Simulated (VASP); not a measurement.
# Ti in VASP: further runs, part 3 of 3

VASP 6.6.1. The steps go on from the part before.

### Step 6. Single point, PBEsol

This run uses another cell than the first one, of 16.68 Å³/atom.

Input file INCAR:

```
SYSTEM = Ti
ALGO     = Normal         ! electronic algorithm
EDIFF    = 1E-6           ! SCF threshold, eV
ENCUT    = 500            ! plane-wave cutoff, eV
GGA      = PS             ! functional
GGA_COMPAT= .False.      
ISIF     = 2              ! what is computed and relaxed
ISMEAR   = 0              ! smearing method
LASPH    = .True.         ! aspherical terms in the spheres
LCHARG   = .False.        ! write CHGCAR
LREAL    = .False.        ! projectors in reciprocal space
LWAVE    = .False.        ! write WAVECAR
NBANDS   = 12             ! bands
NELM     = 120            ! most SCF steps
PREC     = Accurate       ! precision mode
SIGMA    = 0.1            ! smearing width, eV
```

Input file KPOINTS:

```
k-points
0
Gamma
  24 24 24
  0 0 0
```

Input file POSCAR:

```
Ti
1.0
    0.0000000000      2.0279371234      2.0279371234
    2.0279371234      0.0000000000      2.0279371234
    2.0279371234      2.0279371234      0.0000000000
Ti
1
Direct
    0.0000000000      0.0000000000      0.0000000000
```

Potentials or basis: VASP PAW PBE potentials, release 64 (Ti_sv).

Run with:

```console
cat potpaw_PBE.64/Ti_sv/POTCAR > POTCAR
mpirun -np 1 vasp_std > vasp.out
```

OUTCAR:

```text
SYSTEM = Ti
   EDIFF = 1E-6
   ENCUT = 500
   GGA = PS
   ISIF = 2
   ISMEAR = 0
   LASPH = .True.
   LREAL = .False.
   NELM = 120
   PREC = Accurate

 ion  position               nearest neighbor table
   1  0.000  0.000  0.000-

  LATTYP: Found a face centered cubic cell.
 ALAT       =     4.0558742468

  Lattice vectors:

 A1 = (   0.0000000000,   2.0279371234,   2.0279371234)
 A2 = (   2.0279371234,   0.0000000000,   2.0279371234)
 A3 = (   2.0279371234,   2.0279371234,   0.0000000000)

Analysis of symmetry for initial positions (statically):
=====================================================================
 Subroutine PRICEL returns:
 Original cell was already a primitive cell.

 Routine SETGRP: Setting up the symmetry group for a
 face centered cubic supercell.

 Subroutine GETGRP returns: Found 48 space group operations
 (whereof 48 operations were pure point group operations)
 out of a pool of 48 trial point group operations.

The static configuration has the point symmetry O_h .

Analysis of symmetry for dynamics (positions and initial velocities):
=====================================================================
 Subroutine PRICEL returns:
 Original cell was already a primitive cell.

 Routine SETGRP: Setting up the symmetry group for a
 face centered cubic supercell.

 Subroutine GETGRP returns: Found 48 space group operations
 (whereof 48 operations were pure point group operations)
 out of a pool of 48 trial point group operations.

The dynamic configuration has the point symmetry O_h .

 Subroutine INISYM returns: Found 48 space group operations
 (whereof 48 operations are pure point group operations),
 and found     1 'primitive' translations

----------------------------------------------------------------------------------------

                                     Primitive cell

  volume of cell :      16.6799

  direct lattice vectors                    reciprocal lattice vectors
     0.000000000  2.027937123  2.027937123    -0.246555968  0.246555968  0.246555968
     2.027937123  0.000000000  2.027937123     0.246555968 -0.246555968  0.246555968
     2.027937123  2.027937123  0.000000000     0.246555968  0.246555968 -0.246555968

  length of vectors
     2.867936184  2.867936184  2.867936184     0.427047463  0.427047463  0.427047463

  position of ions in fractional coordinates (direct lattice)
     0.000000000  0.000000000  0.000000000

  ion indices of the primitive-cell ions
   primitive index   ion index
                 1           1

----------------------------------------------------------------------------------------

 KPOINTS: k-points

Automatic generation of k-mesh.
 Grid dimensions read from file:
 generate k-points for:   24   24   24

 Generating k-lattice:

  Cartesian coordinates                     Fractional coordinates (reciprocal lattice)
    -0.010273165  0.010273165  0.010273165     0.041666667  0.000000000  0.000000000
     0.010273165 -0.010273165  0.010273165     0.000000000  0.041666667  0.000000000
     0.010273165  0.010273165 -0.010273165     0.000000000  0.000000000  0.041666667

  Length of vectors
     0.017793644  0.017793644  0.017793644

  Shift w.r.t. Gamma in fractional coordinates (k-lattice)
     0.000000000  0.000000000  0.000000000

 Subroutine IBZKPT returns following result:
 ===========================================

 Found    413 irreducible k-points:

 Following reciprocal coordinates:
            Coordinates               Weight
  0.000000  0.000000  0.000000      1.000000
  0.041667  0.000000  0.000000      8.000000
  0.083333  0.000000  0.000000      8.000000
  0.125000  0.000000  0.000000      8.000000
  0.166667  0.000000  0.000000      8.000000
  0.208333  0.000000  0.000000      8.000000
[... 16 lines left out ...]
  0.416667  0.041667  0.000000     24.000000
  0.458333  0.041667  0.000000     24.000000
 [... further k-points ...]
   k-points           NKPTS =    413   k-points in BZ     NKDIM =    413   number of bands    NBANDS=     12
   number of dos      NEDOS =    301   number of ions     NIONS =      1
   total plane-waves  NPLWV =  13824
   dimension x,y,z NGX =    24 NGY =   24 NGZ =   24
   dimension x,y,z NGXF=    48 NGYF=   48 NGZF=   48
   ions per type =               1
   NGX,Y,Z   is equivalent  to a cutoff of  13.91, 13.91, 13.91 a.u.
   NGXF,Y,Z  is equivalent  to a cutoff of  27.82, 27.82, 27.82 a.u.
 SYSTEM =  Ti
   PREC   = accura    normal or accurate (medium, high low for compatibility)
   ISTART =      0    job   : 0-new  1-cont  2-samecut
   ICHARG =      2    charge: 1-file 2-atom 10-const
   ISPIN  =      1    spin polarized calculation?
   LNONCOLLINEAR =      F non collinear calculations
   LSORBIT =      F    spin-orbit coupling
   LASPH  =      T    aspherical Exc in radial PAW
   ENCUT  =  500.0 eV  36.75 Ry    6.06 a.u.   5.23  5.23  5.23*2*pi/ulx,y,z
   NELM   =    120;   NELMIN=  2; NELMDL= -5     # of ELM steps
   EDIFF  = 0.1E-05   stopping-criterion for ELM
   LREAL  =      F    real-space projection
   EDIFFG = 0.1E-04   stopping-criterion for IOM
   NSW    =      0    number of steps for IOM
   IBRION =     -1    ionic relax: 0-MD 1-quasi-New 2-CG
   NFREE  =      0    steps in history (QN), initial steepest desc. (CG)
   ISIF   =      2    stress and relaxation
   ISYM   =      2    0-nonsym 1-usesym 2-fastsym
   POTIM  = 0.5000    time-step for ionic-motion
   TEBEG  =    0.0;   TEEND  =   0.0 temperature during run
   PSTRESS=    0.0 pullay stress
   NELECT =      12.0000    total number of electrons
   NUPDOWN=      -1.0000    fix difference up-down
   EMIN   =  10.00;   EMAX   =-10.00  energy-range for DOS
   EFERMI =   0.00;   METHOD = LEGACY
   ISMEAR =     0;   SIGMA  =   0.10  broadening in eV -4-tet -1-fermi 0-gaus
   EFERMI_NEDOS =   21; number of points for ismear=-14 and -15
   IALGO  =     38    algorithm
   IMIX   =      4    mixing-type and parameters
     AMIX     =   0.40;   BMIX     =  1.00
     AMIX_MAG =   1.60;   BMIX_MAG =  1.00
  volume/ion in A,a.u.               =      16.68       112.56
  Fermi-wavevector in a.u.,A,eV,Ry     =   1.466912  2.772062 29.277440  2.151831
  Thomas-Fermi vector in A             =   2.582593
   LORBIT       =      0    0 simple, 1 ext, 2 COOP (PROOUT), +10 PAW based schemes
   GGA     = PS    functional components
   LHFCALC =     F    Hartree Fock is set to
   AEXX    =    0.0000 exact exchange contribution
   IVDW    =     0    specifies the selected vdW correction
   LEPSILON=     F    determine dielectric tensor
   LRPA    =     F    only Hartree local field effects (RPA)
 non-spin polarized calculation
 Gauss-broadening in eV      SIGMA  =   0.10
  energy-cutoff  :      500.00
  volume of cell :       16.68
 maximum number of plane-waves:       444
 NGX is ok and might be reduce to    24

 number of electron      12.0000001 magnetization

 Free energy of the ion-electron system (eV)
  ---------------------------------------------------
  ext. energy  EPLUGINS =         0.00000000
  ---------------------------------------------------
  free energy    TOTEN  =        -8.28734772 eV

  energy without entropy =       -8.27877135  energy(sigma->0) =       -8.28305953

 E-fermi :   8.5288     XC(G=0): -11.8308

 val. band max:        8.5248150252   @ k =   0.4167   0.0833   0.0000
 cond. band min:       8.5345078331   @ k =  -0.2500   0.0417   0.0000
 fundamental gap:      0.0096928079
 Fermi energy:         8.5288328840

 k-point     1 :       0.0000    0.0000    0.0000
  band No.  band energies     occupation
      1     -47.8831      2.00000
      2     -23.7865      2.00000
      3     -23.7865      2.00000
      4     -23.7865      2.00000
      5       2.3362      2.00000
      6       9.4283      0.00000
      7       9.4283      0.00000
      8       9.4283      0.00000
      9      11.1448      0.00000
     10      11.1448      0.00000
     11      24.0205      0.00000
     12      28.6524      0.00000
[... 331 lines left out ...]
 k-point    24 :       0.4583    0.0417    0.0000
  band No.  band energies     occupation
      1     -47.7396      2.00000
      2     -24.5329      2.00000
      3     -23.8879      2.00000
      4     -23.8873      2.00000
      5       5.8255      2.00000
      6       8.9799      0.00000
      7       9.3395      0.00000
      8       9.3666      0.00000
      9      12.2522      0.00000
     10      12.2671      0.00000
     11      17.4801      0.00000
     12      23.4134      0.00000

 [... further k-points ...]

------------------------ aborting loop because EDIFF is reached ----------------------------------------

  FORCE on cell =-STRESS in cart. coord.  units (eV):
  Direction    XX          YY          ZZ          XY          YZ          ZX
  --------------------------------------------------------------------------------------
  -------------------------------------------------------------------------------------
  Total       -0.0335613     -0.0335613     -0.0335613      0.0000000     -0.0000000      0.0000000
  in kB       -3.2237138     -3.2237138     -3.2237138      0.0000000     -0.0000000      0.0000000
  external PRESSURE =      -3.2237138 kB  Pullay stress =       0.0000000 kB

 VOLUME and BASIS-vectors are now :
 -----------------------------------------------------------------------------
  energy-cutoff  :      500.00
  volume of cell :       16.68
      direct lattice vectors                 reciprocal lattice vectors
     0.000000000  2.027937123  2.027937123    -0.246555968  0.246555968  0.246555968
     2.027937123  0.000000000  2.027937123     0.246555968 -0.246555968  0.246555968
     2.027937123  2.027937123  0.000000000     0.246555968  0.246555968 -0.246555968

 POSITION                                       TOTAL-FORCE (eV/Angst)
 -----------------------------------------------------------------------------------
      0.00000      0.00000      0.00000         0.000000      0.000000      0.000000
 -----------------------------------------------------------------------------------
    total drift:                               -0.000000      0.000000      0.000000

  FREE ENERGIE OF THE ION-ELECTRON SYSTEM (eV)
  ---------------------------------------------------
  free  energy   TOTEN  =        -8.2873477168 eV

  energy  without entropy=       -8.2787713505  energy(sigma->0) =       -8.28305953
```

Wall time 38 s (1 thread of Intel Xeon 8481C, shared host); peak memory 0.2 GiB.

What came out:

* Free energy: -8.2873 eV
* Pressure: -0.3 GPa
* Band gap on the k mesh: zero (bands 6 and 7 overlap by 1.29 eV)

Levels at points of the mesh, in eV from the Fermi level:
```
           k point  band 2  band 3  band 4  band 5  band 6  band 7  band 8  band 9  band 10  band 11
(0.00, 0.00, 0.00)  -32.32  -32.32  -32.32   -6.19    0.90    0.90    0.90    2.62     2.62    15.49
(0.50, 0.00, 0.00)  -33.09  -32.41  -32.41   -2.69    0.75    0.77    0.77    3.77     3.77     8.61
(0.50, 0.50, 0.00)  -33.03  -32.59  -32.59   -2.73   -1.83    3.03    3.75    4.07     4.07    11.04
```

Caveat: the PAW data sets were made with another functional, which shifts forces and pressure a little.

### Step 7. Single point, PBEsol

This run uses another cell than the first one, of 16.68 Å³/atom.

Input file INCAR:

```
ALGO     = Normal         # electronic algorithm
EDIFF    = 1E-6           # SCF threshold, eV
ENCUT    = 500            # plane-wave cutoff, eV
GGA      = PS             # functional
GGA_COMPAT= False        
ISIF     = 2              # what is computed and relaxed
ISMEAR   = 0              # smearing method
LASPH    = True           # aspherical terms in the spheres
LCHARG   = True           # write CHGCAR
LELF     = True           # ELF
LREAL    = False          # projectors in reciprocal space
LVHAR    = True         
LWAVE    = False          # write WAVECAR
NBANDS   = 12             # bands
NELM     = 120            # most SCF steps
PREC     = Accurate       # precision mode
SIGMA    = 0.1            # smearing width, eV
```

Input file KPOINTS:

```
k-points
0
Gamma
  8 8 8
```

Input file POSCAR:

```
Ti
1.0
   -1.4327044103      1.4327044103      2.0315113543
    1.4327044103     -1.4327044103      2.0315113543
    1.4327044103      1.4327044103     -2.0315113543
Ti
1
Direct
    0.0000000000      0.0000000000      0.0000000000
```

Run with:

```console
cat potpaw_PBE.64/Ti_sv/POTCAR > POTCAR
mpirun -np 1 vasp_std > vasp.out
```

It took 6.8 s on 1 thread of Intel Xeon 8481C, shared host; peak memory 0.14 GiB.

The run converged. Its results:

```
Free energy            : -8.2825 eV
Pressure               : -0.3 GPa
Band gap on the k mesh : zero (bands 6 and 7 overlap by 1.27 eV)
```

Stress tensor (GPa, compression positive):
```
-0.29  0.00  0.00
 0.00 -0.29  0.00
 0.00  0.00 -0.45
```

Levels at points of the mesh, in eV from the Fermi level:
```tsv
k point	band 3	band 4	band 5	band 6	band 7	band 8	band 9	band 10
(0.00, 0.00, 0.00)	-32.35	-32.35	-6.21	0.85	0.87	0.87	2.57	2.60
(0.50, 0.00, 0.00)	-32.45	-32.45	-2.72	0.72	0.73	0.75	3.73	3.74
(0.50, 0.50, 0.00)	-32.62	-32.62	-2.75	-1.86	3.02	3.72	4.03	4.04
(0.50, 0.50, 0.50)	-32.62	-32.62	-2.75	-1.85	2.97	3.72	4.03	4.03
```

Caveat: the PAW data sets were made with another functional, which shifts forces and pressure a little.

### Step 8. Summary

| task | cell | k mesh | gap on the mesh (eV) | pressure (GPa) |
| --- | --- | --- | --- | --- |
| single point | a = 2.966 Å, angles 122.4, 122.4, 85.8°, 1 atom | 8 × 8 × 8 | none | -6.2 |
| single point | a = 2.870 Å, angles 60.0°, 1 atom | 8 × 8 × 8 | none | -0.6 |
| single point | a = 2.868 Å, angles 60.0°, 1 atom | 24 × 24 × 24 | none | -0.3 |
| relaxation of cell and atoms | relaxed from a = 2.966 Å, angles 122.4, 122.4, 85.8°, 1 atom | 8 × 8 × 8 | none | -0.1 |
| single point | a = 2.869 Å, angles 120.1, 120.1, 89.8°, 1 atom | 8 × 8 × 8 | none | -0.3 |

Alike in all rows: level PBEsol; potentials or basis VASP PAW PBE potentials, release 64 (Ti_sv); no spin polarisation; cutoff (eV) 500; smearing gaussian 0.1 eV.

Caveats: the PAW data sets were made with another functional, which shifts forces and pressure a little; the cell stands under tension (at least some runs).

Absolute energies hang on the potentials; compare differences alone.

The gap in the log of VASP goes by the Fermi energy; the results here count the filled bands.